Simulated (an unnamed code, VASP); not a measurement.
# Two plane-wave programs on Cu

```
Cu
1.0
    -1.41550    1.44849    1.39803
     1.44897   -1.44346    1.42785
     1.38540    1.41336   -1.39275
Cu
1
Direct
  0.96635 0.96704 0.01099
```

Change from the starting cell: cell strained at random at fixed volume.

Alike in both runs: functional BLYP; k mesh 10 × 10 × 10; occupations fermi-dirac, width 0.1 eV; no spin polarisation.

```csv
,VASP,unnamed code
version,VASP 6.6.1,unnamed code
potentials or method,"VASP PAW PBE potentials, release 64 (Cu)",SSSP precision PAW
plane-wave cutoff (eV),520,1225
valence electrons in the cell,11,11
task,single point,density of states
```

```tsv
	VASP	unnamed code	unnamed code less VASP
gap on the k mesh at the Fermi level (eV)	none	none	-
pressure (GPa)	16.9	16.3	-0.61
traceless stress, the component that is largest in VASP (GPa)	-1.65	-1.70	-0.045
```

VASP's potentials were made for PBE, not for BLYP. A gap of «none» marks a metal or a gap that the smearing closes.

Time and hardware:

- unnamed code: 28 s of wall time on 1 thread of an Arm Neoverse V2, started by `dft run input.yaml --threads 1 --pin off --max-ram 2560MiB --backend cpu --events-out ev --progress --plain --runs-dir out`.

Each run was timed once on a host shared with other jobs, which can slow it. A time includes anything else that the run computed. The unnamed code was a development build.
